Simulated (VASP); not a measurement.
Input of a VASP 6.6.1 run:

INCAR

```
  ALGO = Normal
  EDIFF = 1E-6
  ENCUT = 500
  GGA = PS
  GGA_COMPAT = False
  ISIF = 2
  ISMEAR = -1
  LASPH = True
  LCHARG = False
  LREAL = False
  LWAVE = False
  NBANDS = 12
  NELM = 120
  PREC = Accurate
  SIGMA = 0.05
```

KPOINTS

```
k-points
0
Gamma
  18 18 18
```

The input POSCAR:

```
Ti
1.0
    0.0000000000      2.0281207477      2.0281207477
    2.0281207477      0.0000000000      2.0281207477
    2.0281207477      2.0281207477      0.0000000000
Ti
1
Direct
    0.0000000000      0.0000000000      0.0000000000
```

Potentials or basis: VASP PAW PBE potentials, release 64 (Ti_sv).

Command:

```sh
$ cat potpaw_PBE.64/Ti_sv/POTCAR > POTCAR
$ mpirun -np 1 vasp_std > vasp.out
```

(1) Predict the band gap on the k mesh.

(2) Estimate the pressure.

## Answers

(1) zero (bands 6 and 7 overlap by 1.35 eV).

(2) -0.3 GPa.

Caveat: the PAW data sets were made with another functional, which shifts forces and pressure a little.

Timing: the PBEsol single point behind this took 23 s (wall time) on one MPI rank of Intel Xeon (Emerald Rapids). The host was shared with other jobs, which can slow a run.
